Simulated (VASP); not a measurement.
Write the native input for VASP 6.6.1 that does the following.

```
Task                               : single point
Functional                         : PBEsol-based global hybrid with 25 % exact exchange
Potentials or basis                : VASP PAW PBE potentials, release 64 (In_d, P)
Cutoff                             : 520 eV
k mesh                             : 4 × 4 × 4
Occupations                        : fermi-dirac, width 0.05 eV
Spin                               : no spin polarisation
Dipole correction                  : no
Grid for exact exchange (PRECFOCK) : Normal
Share of exact exchange            : 0.25
Further INCAR settings             : ALGO = Normal; EDIFF = 1e-07; NBANDS = 16
```

The system is InP.

```
In P
1.0
     0.00000    2.93050    2.93050
     2.93050    0.00000    2.93050
     2.93050    2.93050    0.00000
In P
1 1
Direct
  0.00000 0.00000 0.00000
  0.75000 0.75000 0.75000
```

The input as run:

POSCAR

```
InP
1.0
    0.0000000000      2.9305000000      2.9305000000
    2.9305000000      0.0000000000      2.9305000000
    2.9305000000      2.9305000000      0.0000000000
In P
1 1
Direct
    0.0000000000      0.0000000000      0.0000000000
    0.7500000000      0.7500000000      0.7500000000
```

INCAR.step1

```
SYSTEM = InP
PREC = Accurate
ENCUT = 520
EDIFF = 1E-5
ISMEAR = -1
SIGMA = 0.05
LREAL = .FALSE.
LASPH = .TRUE.
NELM = 60
ALGO = Normal
ISIF = 2
LWAVE = .TRUE.
LCHARG = .FALSE.
GGA = PE
NBANDS = 16
```

INCAR.step2

```
SYSTEM = InP
PREC = Accurate
ENCUT = 520
EDIFF = 1E-7
ISMEAR = -1
SIGMA = 0.05
LREAL = .FALSE.
LASPH = .TRUE.
NELM = 60
ALGO = Normal
ISIF = 2
LWAVE = .FALSE.
LCHARG = .FALSE.
GGA = PS
LHFCALC = .TRUE.
AEXX = 0.25
PRECFOCK = Normal
ISTART = 1
NBANDS = 16
```

KPOINTS

```
regular mesh
0
G
  4 4 4
  0 0 0
```

Potentials or basis: VASP PAW PBE potentials, release 64 (In_d, P).

Launch:

```bash
$ cat potpaw_PBE.64/In_d/POTCAR potpaw_PBE.64/P/POTCAR > POTCAR
$ cp INCAR.step1 INCAR
$ mpirun -np 1 vasp_std > vasp.out
$ cp INCAR.step2 INCAR
$ mpirun -np 1 vasp_std > vasp.out
```

Results of the run:

```yaml
Pressure: -0.6 GPa
Band_gap_on_the_k_mesh: 2.14 eV
```

Caveat: the k points lie up to 0.46 Å⁻¹ apart; the PAW data sets were made with another functional, which shifts forces and pressure a little; spin-orbit coupling is left out, which moves the levels of the heavy elements.

Run time: 4.2 min on 1 thread of AMD EPYC 9R45 96-Core Processor (Zen 5) (shared host), peak memory 0.15 GiB.
